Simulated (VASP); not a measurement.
# N (Fm-3m) in VASP: a series of runs

N is run at these levels: PBE; tasks: electric field gradients.

Program: VASP 6.6.1. These are calculated values, not measurements. Logs are shortened: lines on timing, memory, paths and dates and some standing lists are left out, and cuts for length are marked.

## 1. The cell of the first run

The structure is cubic, space group Fm-3m (No. 225). Conventional cell: a = 3.068 Å, b = 3.068 Å, c = 3.068 Å, α = 90.00°, β = 90.00°, γ = 90.00°. Within 2.9 Å of N (site symmetry m-3m) lie 12 N at 2.17 Å.

## 2. Electric field gradients, PBE (volume scaled by 0.95)

INCAR

```
SYSTEM = N
PREC = Accurate ; ENCUT = 520
EDIFF = 1E-8 ; ISMEAR = -1
SIGMA = 0.05 ; LREAL = .FALSE.
LASPH = .TRUE. ; NELM = 100
ALGO = Normal ; ISIF = 2
LWAVE = .FALSE. ; LCHARG = .FALSE.
GGA = PE ; LEFG = .TRUE.
NBANDS = 8
```

KPOINTS

```
Automatic mesh
0
G
  20 20 20
  0 0 0
```

POSCAR

```
N
1.0
    0.0000000000      1.5340232491      1.5340232491
    1.5340232491      0.0000000000      1.5340232491
    1.5340232491      1.5340232491      0.0000000000
N
1
Direct
    0.0000000000      0.0000000000      0.0000000000
```

Potentials or basis: VASP PAW PBE potentials, release 64 (N).

Run with:

```
cat potpaw_PBE.64/N/POTCAR > POTCAR
mpirun -np 1 vasp_std > vasp.out
```

OUTCAR:

```text
SYSTEM = N
   PREC = Accurate
   ENCUT = 520
   EDIFF = 1E-8
   ISMEAR = -1
   LREAL = .FALSE.
   LASPH = .TRUE.
   NELM = 100
   ISIF = 2
   GGA = PE

 ion  position               nearest neighbor table
   1  0.000  0.000  0.000-

  LATTYP: Found a face centered cubic cell.
 ALAT       =     3.0680464982

  Lattice vectors:

 A1 = (   0.0000000000,   1.5340232491,   1.5340232491)
 A2 = (   1.5340232491,   0.0000000000,   1.5340232491)
 A3 = (   1.5340232491,   1.5340232491,   0.0000000000)

Analysis of symmetry for initial positions (statically):
=====================================================================
 Subroutine PRICEL returns:
 Original cell was already a primitive cell.

 Routine SETGRP: Setting up the symmetry group for a
 face centered cubic supercell.

 Subroutine GETGRP returns: Found 48 space group operations
 (whereof 48 operations were pure point group operations)
 out of a pool of 48 trial point group operations.

The static configuration has the point symmetry O_h .

Analysis of symmetry for dynamics (positions and initial velocities):
=====================================================================
 Subroutine PRICEL returns:
 Original cell was already a primitive cell.

 Routine SETGRP: Setting up the symmetry group for a
 face centered cubic supercell.

 Subroutine GETGRP returns: Found 48 space group operations
 (whereof 48 operations were pure point group operations)
 out of a pool of 48 trial point group operations.

The dynamic configuration has the point symmetry O_h .

 Subroutine INISYM returns: Found 48 space group operations
 (whereof 48 operations are pure point group operations),
 and found     1 'primitive' translations

----------------------------------------------------------------------------------------

                                     Primitive cell

  volume of cell :       7.2198

  direct lattice vectors                    reciprocal lattice vectors
     0.000000000  1.534023249  1.534023249    -0.325940301  0.325940301  0.325940301
     1.534023249  0.000000000  1.534023249     0.325940301 -0.325940301  0.325940301
     1.534023249  1.534023249  0.000000000     0.325940301  0.325940301 -0.325940301

  length of vectors
     2.169436484  2.169436484  2.169436484     0.564545162  0.564545162  0.564545162

  position of ions in fractional coordinates (direct lattice)
     0.000000000  0.000000000  0.000000000

  ion indices of the primitive-cell ions
   primitive index   ion index
                 1           1

----------------------------------------------------------------------------------------

 KPOINTS: Automatic mesh

Automatic generation of k-mesh.
 Grid dimensions read from file:
 generate k-points for:   20   20   20

 Generating k-lattice:

  Cartesian coordinates                     Fractional coordinates (reciprocal lattice)
    -0.016297015  0.016297015  0.016297015     0.050000000  0.000000000  0.000000000
     0.016297015 -0.016297015  0.016297015     0.000000000  0.050000000  0.000000000
     0.016297015  0.016297015 -0.016297015     0.000000000  0.000000000  0.050000000

  Length of vectors
     0.028227258  0.028227258  0.028227258

  Shift w.r.t. Gamma in fractional coordinates (k-lattice)
     0.000000000  0.000000000  0.000000000

 Subroutine IBZKPT returns following result:
 ===========================================

 Found    256 irreducible k-points:

 Following reciprocal coordinates:
            Coordinates               Weight
  0.000000  0.000000  0.000000      1.000000
  0.050000  0.000000  0.000000      8.000000
  0.100000  0.000000  0.000000      8.000000
  0.150000  0.000000  0.000000      8.000000
  0.200000  0.000000  0.000000      8.000000
  0.250000  0.000000  0.000000      8.000000
[... 16 lines left out ...]
 -0.400000  0.050000  0.000000     24.000000
 -0.350000  0.050000  0.000000     24.000000
 [... further k-points ...]
   k-points           NKPTS =    256   k-points in BZ     NKDIM =    256   number of bands    NBANDS=      8
   number of dos      NEDOS =    301   number of ions     NIONS =      1
   total plane-waves  NPLWV =   4096
   dimension x,y,z NGX =    16 NGY =   16 NGZ =   16
   dimension x,y,z NGXF=    32 NGYF=   32 NGZF=   32
   ions per type =               1
   NGX,Y,Z   is equivalent  to a cutoff of  12.26, 12.26, 12.26 a.u.
   NGXF,Y,Z  is equivalent  to a cutoff of  24.52, 24.52, 24.52 a.u.
 SYSTEM =  N
   PREC   = accura    normal or accurate (medium, high low for compatibility)
   ISTART =      0    job   : 0-new  1-cont  2-samecut
   ICHARG =      2    charge: 1-file 2-atom 10-const
   ISPIN  =      1    spin polarized calculation?
   LNONCOLLINEAR =      F non collinear calculations
   LSORBIT =      F    spin-orbit coupling
   LASPH  =      T    aspherical Exc in radial PAW
   ENCUT  =  520.0 eV  38.22 Ry    6.18 a.u.   4.03  4.03  4.03*2*pi/ulx,y,z
   NELM   =    100;   NELMIN=  2; NELMDL= -5     # of ELM steps
   EDIFF  = 0.1E-07   stopping-criterion for ELM
   LREAL  =      F    real-space projection
   EDIFFG = 0.1E-06   stopping-criterion for IOM
   NSW    =      0    number of steps for IOM
   IBRION =     -1    ionic relax: 0-MD 1-quasi-New 2-CG
   NFREE  =      0    steps in history (QN), initial steepest desc. (CG)
   ISIF   =      2    stress and relaxation
   ISYM   =      2    0-nonsym 1-usesym 2-fastsym
   POTIM  = 0.5000    time-step for ionic-motion
   TEBEG  =    0.0;   TEEND  =   0.0 temperature during run
   PSTRESS=    0.0 pullay stress
   NELECT =       5.0000    total number of electrons
   NUPDOWN=      -1.0000    fix difference up-down
   EMIN   =  10.00;   EMAX   =-10.00  energy-range for DOS
   EFERMI =   0.00;   METHOD = LEGACY
   ISMEAR =    -1;   SIGMA  =   0.05  broadening in eV -4-tet -1-fermi 0-gaus
   EFERMI_NEDOS =   21; number of points for ismear=-14 and -15
   IALGO  =     38    algorithm
   IMIX   =      4    mixing-type and parameters
     AMIX     =   0.40;   BMIX     =  1.00
     AMIX_MAG =   1.60;   BMIX_MAG =  1.00
  volume/ion in A,a.u.               =       7.22        48.72
  Fermi-wavevector in a.u.,A,eV,Ry     =   1.448403  2.737086 28.543290  2.097873
  Thomas-Fermi vector in A             =   2.566248
   LORBIT       =      0    0 simple, 1 ext, 2 COOP (PROOUT), +10 PAW based schemes
   GGA     = PE    functional components
[... 5 lines left out ...]
 non-spin polarized calculation
  energy-cutoff  :      520.00
  volume of cell :        7.22
 maximum number of plane-waves:       204
   NGX =  9   NGY =  9   NGZ =  9

 number of electron       4.9999999 magnetization

 Free energy of the ion-electron system (eV)
  ---------------------------------------------------
  ext. energy  EPLUGINS =         0.00000000
  ---------------------------------------------------
  free energy    TOTEN  =        -3.83025775 eV

  energy without entropy =       -3.82459524  energy(sigma->0) =       -3.82742649

 E-fermi :   6.0193     XC(G=0): -12.8545

 val. band max:        6.0101125329   @ k =   0.3000   0.2000   0.0500
 cond. band min:       6.0441984846   @ k =  -0.4000   0.4000   0.2000
 fundamental gap:      0.0340859517
 Fermi energy:         6.0193389030

 k-point     1 :       0.0000    0.0000    0.0000
  band No.  band energies     occupation
      1     -14.6465      2.00000
      2      10.2659      0.00000
      3      10.2659      0.00000
      4      10.2659      0.00000
      5      30.5552      0.00000
      6      38.4772      0.00000
      7      38.4772      0.00000
      8      38.4772      0.00000

 k-point     2 :       0.0500    0.0000    0.0000
  band No.  band energies     occupation
      1     -14.5517      2.00000
      2      10.0130      0.00000
      3      10.2310      0.00000
      4      10.2310      0.00000
      5      30.6335      0.00000
      6      37.4002      0.00000
      7      38.5993      0.00000
      8      38.5993      0.00000

 k-point     3 :       0.1000    0.0000    0.0000
  band No.  band energies     occupation
      1     -14.2683      2.00000
      2       9.2762      0.00000
      3      10.1312      0.00000
      4      10.1312      0.00000
      5      30.8409      0.00000
      6      35.6112      0.00000
      7      38.9055      0.00000
      8      38.9055      0.00000
[... 210 lines left out ...]
 k-point    23 :      -0.4000    0.0500    0.0000
  band No.  band energies     occupation
      1      -8.6018      2.00000
      2      -0.9614      2.00000
      3       8.7451      0.00000
      4       9.1412      0.00000
      5      29.1999      0.00000
      6      32.7471      0.00000
      7      36.3921      0.00000
      8      36.4281      0.00000

 k-point    24 :      -0.3500    0.0500    0.0000
  band No.  band energies     occupation
      1      -9.7689      2.00000
      2       0.6990      2.00000
      3       8.8058      0.00000
      4       9.3080      0.00000
      5      29.4803      0.00000
      6      32.8837      0.00000
      7      36.6441      0.00000
      8      36.8650      0.00000

 [... further k-points ...]

------------------------ aborting loop because EDIFF is reached ----------------------------------------

  FORCE on cell =-STRESS in cart. coord.  units (eV):
  Direction    XX          YY          ZZ          XY          YZ          ZX
  --------------------------------------------------------------------------------------
  -------------------------------------------------------------------------------------
  Total        0.4358770      0.4358770      0.4358770     -0.0000000     -0.0000000     -0.0000000
  in kB       96.7272226     96.7272226     96.7272226     -0.0000000     -0.0000000     -0.0000000
  external PRESSURE =      96.7272226 kB  Pullay stress =       0.0000000 kB

 VOLUME and BASIS-vectors are now :
 -----------------------------------------------------------------------------
  energy-cutoff  :      520.00
  volume of cell :        7.22
      direct lattice vectors                 reciprocal lattice vectors
     0.000000000  1.534023249  1.534023249    -0.325940301  0.325940301  0.325940301
     1.534023249  0.000000000  1.534023249     0.325940301 -0.325940301  0.325940301
     1.534023249  1.534023249  0.000000000     0.325940301  0.325940301 -0.325940301

 POSITION                                       TOTAL-FORCE (eV/Angst)
 -----------------------------------------------------------------------------------
      0.00000      0.00000      0.00000         0.000000      0.000000      0.000000
 -----------------------------------------------------------------------------------
    total drift:                                0.000000      0.000000     -0.000000

  FREE ENERGIE OF THE ION-ELECTRON SYSTEM (eV)
  ---------------------------------------------------
  free  energy   TOTEN  =        -3.8302577450 eV

  energy  without entropy=       -3.8245952373  energy(sigma->0) =       -3.82742649

 Electric field gradients (V/A^2)
---------------------------------------------------------------------
 ion       V_xx      V_yy      V_zz      V_xy      V_xz      V_yz
---------------------------------------------------------------------
   1       0.000     0.000     0.000     0.000     0.000     0.000
---------------------------------------------------------------------

 Electric field gradients after diagonalization (V/A^2)
 (convention: |V_zz| > |V_xx| > |V_yy|)
----------------------------------------------------------------------
 ion       V_xx      V_yy      V_zz     asymmetry (V_yy - V_xx)/ V_zz
----------------------------------------------------------------------
   1      -0.000    -0.000     0.001       0.000
----------------------------------------------------------------------

           NMR quadrupolar parameters

 Cq : quadrupolar parameter    Cq=e*Q*V_zz/h
 eta: asymmetry parameters     (V_yy - V_xx)/ V_zz
 Q  : nuclear electric quadrupole moment in mb (millibarn)
----------------------------------------------------------------------
 ion       Cq(MHz)       eta       Q (mb)
----------------------------------------------------------------------
   1       0.000       0.000       1.000
----------------------------------------------------------------------
```

It took 5.2 s on 1 thread of Intel Xeon Platinum 8488C (Sapphire Rapids), shared host; peak memory 0.11 GiB.

What came out:

```
Free energy : -3.8303 eV
Pressure    : 9.7 GPa
```

Levels at points of the mesh, in eV from the Fermi level:
| k point | band 1 | band 2 | band 3 | band 4 | band 5 | band 6 | band 7 |
| --- | --- | --- | --- | --- | --- | --- | --- |
| (0.00, 0.00, 0.00) | -20.67 | 4.25 | 4.25 | 4.25 | 24.54 | 32.46 | 32.46 |
| (0.50, 0.00, 0.00) | -13.50 | -8.58 | 3.01 | 3.01 | 22.82 | 27.52 | 29.92 |
| (0.50, 0.50, 0.00) | -10.80 | -7.05 | 0.13 | 0.13 | 15.28 | 18.84 | 33.48 |

Caveat: the cell differs from its parent crystal (volume scaled by 0.95); without QUAD_EFG the Cq values of the log hold for a quadrupole moment of 1 mb, not for the nuclei.

## 3. Electric field gradients, PBE

This run uses another cell than the first one, of 7.60 Å³/atom, 1.053 times its volume.

INCAR

```
SYSTEM = N
PREC = Accurate ; ENCUT = 520
EDIFF = 1E-8 ; ISMEAR = -1
SIGMA = 0.05 ; LREAL = .False.
LASPH = .True. ; NELM = 100
ALGO = Normal ; ISIF = 2
LWAVE = .False. ; LCHARG = .False.
GGA = PE ; LEFG = .True.
NBANDS = 8
```

KPOINTS

```
regular mesh
0
Gamma
  20 20 20
  0 0 0
```

POSCAR

```
N
1.0
    0.0000000000      1.5604771244      1.5604771244
    1.5604771244      0.0000000000      1.5604771244
    1.5604771244      1.5604771244      0.0000000000
N
1
Direct
    0.0000000000      0.0000000000      0.0000000000
```

Potentials or basis: VASP PAW PBE potentials, release 64 (N).

Run with:

```
cat potpaw_PBE.64/N/POTCAR > POTCAR
mpirun -np 1 vasp_std > vasp.out
```

OUTCAR:

```text
SYSTEM = N
   PREC = Accurate
   ENCUT = 520
   EDIFF = 1E-8
   ISMEAR = -1
   LREAL = .False.
   LASPH = .True.
   NELM = 100
   ISIF = 2
   GGA = PE

 ion  position               nearest neighbor table
   1  0.000  0.000  0.000-

  LATTYP: Found a face centered cubic cell.
 ALAT       =     3.1209542488

  Lattice vectors:

 A1 = (   0.0000000000,   1.5604771244,   1.5604771244)
 A2 = (   1.5604771244,   0.0000000000,   1.5604771244)
 A3 = (   1.5604771244,   1.5604771244,   0.0000000000)

Analysis of symmetry for initial positions (statically):
=====================================================================
 Subroutine PRICEL returns:
 Original cell was already a primitive cell.

 Routine SETGRP: Setting up the symmetry group for a
 face centered cubic supercell.
[... 444 lines left out ...]
  in kB       -1.9126178     -1.9126178     -1.9126178      0.0000000      0.0000000     -0.0000000
  external PRESSURE =      -1.9126178 kB  Pullay stress =       0.0000000 kB

 VOLUME and BASIS-vectors are now :
 -----------------------------------------------------------------------------
  energy-cutoff  :      520.00
  volume of cell :        7.60
      direct lattice vectors                 reciprocal lattice vectors
     0.000000000  1.560477124  1.560477124    -0.320414822  0.320414822  0.320414822
     1.560477124  0.000000000  1.560477124     0.320414822 -0.320414822  0.320414822
     1.560477124  1.560477124  0.000000000     0.320414822  0.320414822 -0.320414822

 POSITION                                       TOTAL-FORCE (eV/Angst)
 -----------------------------------------------------------------------------------
      0.00000      0.00000      0.00000         0.000000      0.000000      0.000000
 -----------------------------------------------------------------------------------
    total drift:                                0.000000     -0.000000     -0.000000

  FREE ENERGIE OF THE ION-ELECTRON SYSTEM (eV)
  ---------------------------------------------------
  free  energy   TOTEN  =        -3.8418406207 eV

  energy  without entropy=       -3.8358514767  energy(sigma->0) =       -3.83884605

 Electric field gradients (V/A^2)
---------------------------------------------------------------------
 ion       V_xx      V_yy      V_zz      V_xy      V_xz      V_yz
---------------------------------------------------------------------
   1      -0.000    -0.000    -0.000     0.000     0.000     0.000
---------------------------------------------------------------------

 Electric field gradients after diagonalization (V/A^2)
 (convention: |V_zz| > |V_xx| > |V_yy|)
----------------------------------------------------------------------
 ion       V_xx      V_yy      V_zz     asymmetry (V_yy - V_xx)/ V_zz
----------------------------------------------------------------------
   1      -0.000    -0.000     0.001       0.000
----------------------------------------------------------------------

           NMR quadrupolar parameters

 Cq : quadrupolar parameter    Cq=e*Q*V_zz/h
 eta: asymmetry parameters     (V_yy - V_xx)/ V_zz
 Q  : nuclear electric quadrupole moment in mb (millibarn)
----------------------------------------------------------------------
 ion       Cq(MHz)       eta       Q (mb)
----------------------------------------------------------------------
   1       0.000       0.000       1.000
----------------------------------------------------------------------
```

OSZICAR:

```text
N       E                     dE             d eps       ncg     rms          rms(c)
DAV:   1     0.382103616103E+00    0.38210E+00   -0.26365E+03  4552   0.540E+02
DAV:   2    -0.382435792666E+01   -0.42065E+01   -0.39730E+01  5136   0.678E+01
DAV:   3    -0.384408964216E+01   -0.19732E-01   -0.19692E-01  4696   0.417E+00
DAV:   4    -0.384409476570E+01   -0.51235E-05   -0.51231E-05  5600   0.662E-02
DAV:   5    -0.384409476706E+01   -0.13563E-08   -0.93542E-09  4832   0.682E-04    0.923E-01
DAV:   6    -0.384178500658E+01    0.23098E-02   -0.46300E-03  4360   0.484E-01    0.508E-01
DAV:   7    -0.384173184667E+01    0.53160E-04   -0.30687E-03  4312   0.409E-01    0.115E-01
DAV:   8    -0.384184033874E+01   -0.10849E-03   -0.77154E-05  4280   0.851E-02    0.646E-03
DAV:   9    -0.384184091647E+01   -0.57773E-06   -0.51433E-07  5136   0.678E-03    0.423E-03
DAV:  10    -0.384184065714E+01    0.25933E-06   -0.15638E-07  4168   0.350E-03    0.226E-04
DAV:  11    -0.384184062781E+01    0.29331E-07   -0.25241E-09  3504   0.416E-04    0.978E-05
DAV:  12    -0.384184062070E+01    0.71087E-08   -0.14810E-10  2192   0.128E-04
   1 F= -.38418406E+01 E0= -.38388460E+01  d E =-.598914E-02
```

Run time: 8.6 s. Hardware: 1 thread of Intel Xeon Platinum 8488C (Sapphire Rapids), shared host; peak memory 0.11 GiB.

Results:

- Free energy: -3.8418 eV
- Pressure: -0.2 GPa

Levels at points of the mesh, in eV from the Fermi level:
```csv
k point,band 1,band 2,band 3,band 4,band 5,band 6,band 7
"(0.00, 0.00, 0.00)",-20.00,3.99,3.99,3.99,23.27,31.82,31.82
"(0.50, 0.00, 0.00)",-13.32,-8.06,2.83,2.83,22.11,26.64,29.38
"(0.50, 0.50, 0.00)",-10.84,-6.62,0.14,0.14,15.08,18.67,32.25
```

Caveat: without QUAD_EFG the Cq values of the log hold for a quadrupole moment of 1 mb, not for the nuclei.

[end of part 1 of 2]
